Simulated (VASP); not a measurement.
# SiIrRu (P4/nmm) in VASP: notebook

SiIrRu is run at these levels: PBE+U; tasks: single point.

All numbers are computed with VASP 6.6.1; they aren't measurements. Logs are shortened: lines on timing, memory, paths and dates and some standing lists are left out, and cuts for length are marked.

## Step 1: The cell of the first run

The structure is tetragonal, space group P4/nmm (No. 129). Conventional cell: a = 3.816 Å, b = 3.816 Å, c = 6.100 Å, α = 90.00°, β = 90.00°, γ = 90.00°. Within 2.9 Å of Si (site symmetry 4mm) lie 4 Ru at 2.19 Å and 4 Ir at 2.84 Å. Ru (site symmetry -4m2) has 4 Si at 2.19 Å and 4 Ru at 2.70 Å and 4 Ir at 2.73 Å within 2.9 Å. Within 3.6 Å of Ir (site symmetry 4mm) lie 4 Ru at 2.73 Å and 6 Si at 2.84 to 3.07 Å and 4 Ir at 3.47 Å.

## Step 2: Single point, PBE+U

INCAR reads:

```
PREC = Accurate
ENCUT = 520
EDIFF = 1E-6
ISMEAR = -1
SIGMA = 0.1
LREAL = F
LASPH = T
NELM = 150
ALGO = Normal
ISIF = 2
LWAVE = F
LCHARG = F
LMAXMIX = 4
LDAU = T
LDAUTYPE = 2
LDAUL = -1 2 -1
LDAUU = 0 0.72 0
LDAUJ = 0 0 0
LDAUPRINT = 1
GGA = PE
NBANDS = 36
```

KPOINTS reads:

```
regular mesh
0
Gamma
  9 9 6
```

POSCAR reads:

```
SiIrRu
1.0
    3.8160670000      0.0000000000      0.0000000000
    0.0000000000      3.8160670000      0.0000000000
    0.0000000000      0.0000000000      6.0995030000
Si Ru Ir
2 2 2
Direct
    0.2500000000      0.2500000000      0.1750000000
    0.7500000000      0.7500000000      0.8250000000
    0.7500000000      0.2500000000      0.0000000000
    0.2500000000      0.7500000000      0.0000000000
    0.2500000000      0.2500000000      0.6790000000
    0.7500000000      0.7500000000      0.3210000000
```

Potentials or basis: VASP PAW PBE potentials, release 64 (Si, Ru_pv, Ir).

Started as:

```
cat potpaw_PBE.64/Si/POTCAR potpaw_PBE.64/Ru_pv/POTCAR potpaw_PBE.64/Ir/POTCAR > POTCAR
mpirun -np 1 vasp_std > vasp.out
```

OUTCAR:

```text
PREC = Accurate
   ENCUT = 520
   EDIFF = 1E-6
   ISMEAR = -1
   LREAL = F
   LASPH = T
   NELM = 150
   ISIF = 2
   GGA = PE

 ion  position               nearest neighbor table
   1  0.250  0.250  0.175-   3 2.19   4 2.19   4 2.19   3 2.19   6 2.84   6 2.84   6 2.84   6 2.84
                             5 3.03   5 3.07
   2  0.750  0.750  0.825-   3 2.19   4 2.19   3 2.19   4 2.19   5 2.84   5 2.84   5 2.84   5 2.84
                             6 3.03   6 3.07
   3  0.750  0.250  0.000-   1 2.19   2 2.19   2 2.19   1 2.19   4 2.70   4 2.70   4 2.70   4 2.70
                             5 2.73   6 2.73   5 2.73   6 2.73
   4  0.250  0.750  0.000-   1 2.19   2 2.19   1 2.19   2 2.19   3 2.70   3 2.70   3 2.70   3 2.70
                             5 2.73   6 2.73   6 2.73   5 2.73
   5  0.250  0.250  0.679-   3 2.73   4 2.73   4 2.73   3 2.73   2 2.84   2 2.84   2 2.84   2 2.84
                             1 3.03   1 3.07
   6  0.750  0.750  0.321-   3 2.73   4 2.73   3 2.73   4 2.73   1 2.84   1 2.84   1 2.84   1 2.84
                             2 3.03   2 3.07

  LATTYP: Found a simple tetragonal cell.
 ALAT       =     3.8160670000
 C/A-ratio  =     1.5983741900

  Lattice vectors:

 A1 = (   3.8160670000,   0.0000000000,   0.0000000000)
 A2 = (   0.0000000000,   3.8160670000,   0.0000000000)
 A3 = (   0.0000000000,   0.0000000000,   6.0995030000)

Analysis of symmetry for initial positions (statically):
=====================================================================
 Subroutine PRICEL returns:
 Original cell was already a primitive cell.

 Routine SETGRP: Setting up the symmetry group for a
 simple tetragonal supercell.

 Subroutine GETGRP returns: Found 16 space group operations
 (whereof  4 operations were pure point group operations)
 out of a pool of 16 trial point group operations.

The static configuration has the point symmetry C_2h.
 The point group associated with its full space group is D_4h.

Analysis of symmetry for dynamics (positions and initial velocities):
=====================================================================
 Subroutine PRICEL returns:
 Original cell was already a primitive cell.

 Routine SETGRP: Setting up the symmetry group for a
 simple tetragonal supercell.

 Subroutine GETGRP returns: Found 16 space group operations
 (whereof  4 operations were pure point group operations)
 out of a pool of 16 trial point group operations.

The dynamic configuration has the point symmetry C_2h.
 The point group associated with its full space group is D_4h.

 Subroutine INISYM returns: Found 16 space group operations
 (whereof  4 operations are pure point group operations),
 and found     1 'primitive' translations

----------------------------------------------------------------------------------------

                                     Primitive cell

  volume of cell :      88.8232

  direct lattice vectors                    reciprocal lattice vectors
     3.816067000  0.000000000  0.000000000     0.262049906  0.000000000  0.000000000
     0.000000000  3.816067000  0.000000000     0.000000000  0.262049906  0.000000000
     0.000000000  0.000000000  6.099503000     0.000000000  0.000000000  0.163947784

  length of vectors
     3.816067000  3.816067000  6.099503000     0.262049906  0.262049906  0.163947784

  position of ions in fractional coordinates (direct lattice)
     0.250000000  0.250000000  0.175000000
     0.750000000  0.750000000  0.825000000
     0.750000000  0.250000000  0.000000000
     0.250000000  0.750000000  0.000000000
[... 113 lines left out ...]
   LHFCALC =     F    Hartree Fock is set to
   AEXX    =    0.0000 exact exchange contribution
   IVDW    =     0    specifies the selected vdW correction
   LEPSILON=     F    determine dielectric tensor
   LRPA    =     F    only Hartree local field effects (RPA)
 non-spin polarized calculation
  energy-cutoff  :      520.00
  volume of cell :       88.82
 maximum number of plane-waves:      2416
   NGX = 15   NGY = 15   NGZ = 23

atom =   3  type =  2  l = 2

 onsite density matrix

spin component  1

  0.5761  0.0000  0.0000 -0.0000  0.0000
  0.0000  0.6711 -0.0000  0.0000  0.0000
  0.0000 -0.0000  0.6007 -0.0000  0.0000
 -0.0000  0.0000 -0.0000  0.6711  0.0000
  0.0000  0.0000  0.0000  0.0000  0.7519

spin component  2

  0.5761  0.0000  0.0000 -0.0000  0.0000
  0.0000  0.6711 -0.0000  0.0000  0.0000
  0.0000 -0.0000  0.6007 -0.0000  0.0000
 -0.0000  0.0000 -0.0000  0.6711  0.0000
  0.0000  0.0000  0.0000  0.0000  0.7519

 occupancies and eigenvectors

  o =  0.5761  v =  1.0000  0.0000  0.0000  0.0000  0.0000  0.0000  0.0000  0.0000  0.0000  0.0000      0.0000  0.0000  0.0000  0.0000  0.0000  0.0000  0.0000  0.0000  0.0000  0.0000
  o =  0.5761  v =  0.0000  0.0000  0.0000  0.0000  0.0000  1.0000  0.0000  0.0000  0.0000  0.0000      0.0000  0.0000  0.0000  0.0000  0.0000  0.0000  0.0000  0.0000  0.0000  0.0000
  o =  0.6007  v =  0.0000  0.0000  1.0000 -0.0000  0.0000  0.0000  0.0000  0.0000  0.0000  0.0000      0.0000  0.0000  0.0000  0.0000  0.0000  0.0000  0.0000  0.0000  0.0000  0.0000
  o =  0.6007  v =  0.0000  0.0000  0.0000  0.0000  0.0000  0.0000  0.0000  1.0000 -0.0000  0.0000      0.0000  0.0000  0.0000  0.0000  0.0000  0.0000  0.0000  0.0000  0.0000  0.0000
  o =  0.6711  v =  0.0000  0.8611 -0.0000 -0.5085 -0.0000  0.0000  0.0000  0.0000  0.0000  0.0000      0.0000  0.0000  0.0000  0.0000  0.0000  0.0000  0.0000  0.0000  0.0000  0.0000
  o =  0.6711  v =  0.0000  0.0000  0.0000  0.0000  0.0000  0.0000  0.8611 -0.0000 -0.5085 -0.0000      0.0000  0.0000  0.0000  0.0000  0.0000  0.0000  0.0000  0.0000  0.0000  0.0000
  o =  0.6711  v =  0.0000  0.0000  0.0000  0.0000  0.0000  0.0000  0.5085  0.0000  0.8611 -0.0000      0.0000  0.0000  0.0000  0.0000  0.0000  0.0000  0.0000  0.0000  0.0000  0.0000
  o =  0.6711  v =  0.0000  0.5085  0.0000  0.8611 -0.0000  0.0000  0.0000  0.0000  0.0000  0.0000      0.0000  0.0000  0.0000  0.0000  0.0000  0.0000  0.0000  0.0000  0.0000  0.0000
  o =  0.7519  v =  0.0000 -0.0000  0.0000 -0.0000 -1.0000  0.0000  0.0000  0.0000  0.0000  0.0000      0.0000  0.0000  0.0000  0.0000  0.0000  0.0000  0.0000  0.0000  0.0000  0.0000
  o =  0.7519  v =  0.0000  0.0000  0.0000  0.0000  0.0000  0.0000 -0.0000  0.0000 -0.0000 -1.0000      0.0000  0.0000  0.0000  0.0000  0.0000  0.0000  0.0000  0.0000  0.0000  0.0000

atom =   4  type =  2  l = 2

 onsite density matrix

spin component  1

  0.5761  0.0000  0.0000 -0.0000  0.0000
  0.0000  0.6711  0.0000  0.0000  0.0000
  0.0000  0.0000  0.6007 -0.0000 -0.0000
 -0.0000  0.0000 -0.0000  0.6711  0.0000
  0.0000  0.0000 -0.0000  0.0000  0.7519

spin component  2

  0.5761  0.0000  0.0000 -0.0000  0.0000
  0.0000  0.6711  0.0000  0.0000  0.0000
  0.0000  0.0000  0.6007 -0.0000 -0.0000
 -0.0000  0.0000 -0.0000  0.6711  0.0000
  0.0000  0.0000 -0.0000  0.0000  0.7519

 occupancies and eigenvectors

  o =  0.5761  v =  1.0000  0.0000  0.0000  0.0000  0.0000  0.0000  0.0000  0.0000  0.0000  0.0000      0.0000  0.0000  0.0000  0.0000  0.0000  0.0000  0.0000  0.0000  0.0000  0.0000
  o =  0.5761  v =  0.0000  0.0000  0.0000  0.0000  0.0000  1.0000  0.0000  0.0000  0.0000  0.0000      0.0000  0.0000  0.0000  0.0000  0.0000  0.0000  0.0000  0.0000  0.0000  0.0000
  o =  0.6007  v =  0.0000  0.0000 -1.0000  0.0000  0.0000  0.0000  0.0000  0.0000  0.0000  0.0000      0.0000  0.0000  0.0000  0.0000  0.0000  0.0000  0.0000  0.0000  0.0000  0.0000
  o =  0.6007  v =  0.0000  0.0000  0.0000  0.0000  0.0000  0.0000  0.0000 -1.0000  0.0000  0.0000      0.0000  0.0000  0.0000  0.0000  0.0000  0.0000  0.0000  0.0000  0.0000  0.0000
  o =  0.6711  v =  0.0000 -0.9406 -0.0000 -0.3395 -0.0000  0.0000  0.0000  0.0000  0.0000  0.0000      0.0000  0.0000  0.0000  0.0000  0.0000  0.0000  0.0000  0.0000  0.0000  0.0000
  o =  0.6711  v =  0.0000  0.0000  0.0000  0.0000  0.0000  0.0000 -0.9406 -0.0000 -0.3395 -0.0000      0.0000  0.0000  0.0000  0.0000  0.0000  0.0000  0.0000  0.0000  0.0000  0.0000
  o =  0.6711  v =  0.0000 -0.3395  0.0000  0.9406 -0.0000  0.0000  0.0000  0.0000  0.0000  0.0000      0.0000  0.0000  0.0000  0.0000  0.0000  0.0000  0.0000  0.0000  0.0000  0.0000
  o =  0.6711  v =  0.0000  0.0000  0.0000  0.0000  0.0000  0.0000 -0.3395  0.0000  0.9406 -0.0000      0.0000  0.0000  0.0000  0.0000  0.0000  0.0000  0.0000  0.0000  0.0000  0.0000
  o =  0.7519  v =  0.0000  0.0000  0.0000  0.0000  0.0000  0.0000  0.0000 -0.0000 -0.0000 -1.0000      0.0000  0.0000  0.0000  0.0000  0.0000  0.0000  0.0000  0.0000  0.0000  0.0000
  o =  0.7519  v =  0.0000  0.0000 -0.0000 -0.0000 -1.0000  0.0000  0.0000  0.0000  0.0000  0.0000      0.0000  0.0000  0.0000  0.0000  0.0000  0.0000  0.0000  0.0000  0.0000  0.0000

 number of electron      54.0000009 magnetization

 Free energy of the ion-electron system (eV)
  ---------------------------------------------------
  ext. energy  EPLUGINS =         0.00000000
  ---------------------------------------------------
  free energy    TOTEN  =       -41.98586572 eV

  energy without entropy =      -41.77562353  energy(sigma->0) =      -41.88074462

 E-fermi :   9.6448     XC(G=0): -12.5303

 val. band max:        9.6432258197   @ k =   0.1111   0.1111   0.1667
 cond. band min:       9.6464241339   @ k =   0.4444   0.2222   0.0000
 fundamental gap:      0.0031983141
 Fermi energy:         9.6447750017

 k-point     1 :       0.0000    0.0000    0.0000
  band No.  band energies     occupation
      1     -33.5578      2.00000
      2     -33.5578      2.00000
      3     -33.2783      2.00000
      4     -33.1395      2.00000
      5     -33.0269      2.00000
      6     -33.0269      2.00000
[... 925 lines left out ...]
     35      15.7395      0.00000
     36      16.1019      0.00000

 [... further k-points ...]
[... 5 lines left out ...]
  --------------------------------------------------------------------------------------
  -------------------------------------------------------------------------------------
  Total       17.5370063     17.5370063      6.6755581      0.0000000     -0.0000000      0.0000000
  in kB      316.3294376    316.3294376    120.4125441      0.0000000     -0.0000000      0.0000000
  external PRESSURE =     251.0238064 kB  Pullay stress =       0.0000000 kB

 VOLUME and BASIS-vectors are now :
 -----------------------------------------------------------------------------
  energy-cutoff  :      520.00
  volume of cell :       88.82
      direct lattice vectors                 reciprocal lattice vectors
     3.816067000  0.000000000  0.000000000     0.262049906  0.000000000  0.000000000
     0.000000000  3.816067000  0.000000000     0.000000000  0.262049906  0.000000000
     0.000000000  0.000000000  6.099503000     0.000000000  0.000000000  0.163947784

 POSITION                                       TOTAL-FORCE (eV/Angst)
 -----------------------------------------------------------------------------------
      0.95402      0.95402      1.06741         0.000000     -0.000000      7.374506
      2.86205      2.86205      5.03209        -0.000000     -0.000000     -7.374506
      2.86205      0.95402      0.00000        -0.000000      0.000000      0.000000
      0.95402      2.86205      0.00000         0.000000     -0.000000      0.000000
      0.95402      0.95402      4.14156        -0.000000     -0.000000     -2.497132
      2.86205      2.86205      1.95794         0.000000     -0.000000      2.497132
 -----------------------------------------------------------------------------------
    total drift:                                0.000000      0.000000     -0.000000

  FREE ENERGIE OF THE ION-ELECTRON SYSTEM (eV)
  ---------------------------------------------------
  free  energy   TOTEN  =       -41.9858657199 eV

  energy  without entropy=      -41.7756235285  energy(sigma->0) =      -41.88074462
```

Run time: 3.1 min. Hardware: 1 thread of Intel Xeon Platinum 8375C at 2.90GHz (Ice Lake), shared host; peak memory 0.3 GiB.

Results:

```
Free energy            : -41.9859 eV
Pressure               : 25.1 GPa
Largest force          : 7.375 eV/Å
Band gap on the k mesh : zero (bands 27 and 28 overlap by 0.92 eV)
```

Forces on the atoms (eV/Å):
```
Si   0.000  0.000  7.375
Si   0.000  0.000 -7.375
Ru   0.000  0.000  0.000
Ru   0.000  0.000  0.000
Ir   0.000  0.000 -2.497
Ir   0.000  0.000  2.497
```

Eigenvalues of the final occupation matrices:
```
    site  spin  trace               eigenvalues
site 3 d     1   3.27  0.58 0.60 0.67 0.67 0.75
site 3 d     2   3.27  0.58 0.60 0.67 0.67 0.75
site 4 d     1   3.27  0.58 0.60 0.67 0.67 0.75
site 4 d     2   3.27  0.58 0.60 0.67 0.67 0.75
```

Caveat: the stress differs along the axes, from 12 to 32 GPa; spin-orbit coupling is left out, which moves the levels of the heavy elements; U without spin polarisation on a metal has little footing; the U is typed as a test and isn't derived for this compound; forces of over 1 eV/Å act on the atoms, so gaps and moduli don't describe the material at rest.

## Step 3: Single point, PBE+U

INCAR reads:

```
SYSTEM = SiIrRu
PREC = Accurate ; ENCUT = 500
EDIFF = 1E-6 ; ISMEAR = -1
SIGMA = 0.1 ; LREAL = .FALSE.
LASPH = .TRUE. ; NELM = 200
ALGO = Normal ; ISIF = 2
LWAVE = .FALSE. ; LCHARG = .FALSE.
LMAXMIX = 4 ; LDAU = .TRUE.
LDAUTYPE = 2 ; LDAUL = -1 2 -1
LDAUU = 0 0.72 0 ; LDAUJ = 0 0 0
LDAUPRINT = 1 ; GGA = PE
NBANDS = 36 ; GGA_COMPAT = .FALSE.
```

KPOINTS reads:

```
Automatic mesh
0
G
  5 5 3
  0 0 0
```

POSCAR is that of step 2.

Potentials or basis: VASP PAW PBE potentials, release 64 (Si, Ru_pv, Ir).

Started as:

```
cat potpaw_PBE.64/Si/POTCAR potpaw_PBE.64/Ru_pv/POTCAR potpaw_PBE.64/Ir/POTCAR > POTCAR
mpirun -np 1 vasp_std > vasp.out
```

Run time: 68 s. Hardware: 1 thread of Intel Xeon (Emerald Rapids), shared host; peak memory 0.2 GiB.

The run converged. Its results:

* Free energy: -41.9895 eV
* Pressure: 25.0 GPa
* Largest force: 7.361 eV/Å
* Band gap on the k mesh: zero (bands 27 and 28 overlap by 0.43 eV)

Forces on the atoms (eV/Å):
```
Si   0.000  0.000  7.361
Si   0.000  0.000 -7.361
Ru   0.000  0.000  0.000
Ru   0.000  0.000  0.000
Ir   0.000  0.000 -2.522
Ir   0.000  0.000  2.522
```

Stress tensor (GPa, compression positive):
```
31.07  0.00  0.00
 0.00 31.07  0.00
 0.00  0.00 12.83
```

Levels at points of the mesh, in eV from the Fermi level:
| k point | band 24 | band 25 | band 26 | band 27 | band 28 | band 29 | band 30 | band 31 |
| --- | --- | --- | --- | --- | --- | --- | --- | --- |
| (0.00, 0.00, 0.00) | -0.60 | -0.58 | -0.13 | -0.13 | 0.38 | 1.22 | 1.22 | 1.77 |

Eigenvalues of the final occupation matrices:
| site | spin | trace | eigenvalues |
| --- | --- | --- | --- |
| site 3 d | 1 | 3.27 | 0.58 0.60 0.67 0.67 0.75 |
| site 3 d | 2 | 3.27 | 0.58 0.60 0.67 0.67 0.75 |
| site 4 d | 1 | 3.27 | 0.58 0.60 0.67 0.67 0.75 |
| site 4 d | 2 | 3.27 | 0.58 0.60 0.67 0.67 0.75 |

Caveat: the stress differs along the axes, from 13 to 31 GPa; spin-orbit coupling is left out, which moves the levels of the heavy elements; U without spin polarisation on a metal has little footing; the U is typed as a test and isn't derived for this compound; forces of over 1 eV/Å act on the atoms, so gaps and moduli don't describe the material at rest.

The gap in the log of VASP goes by the Fermi energy; the results here count the filled bands.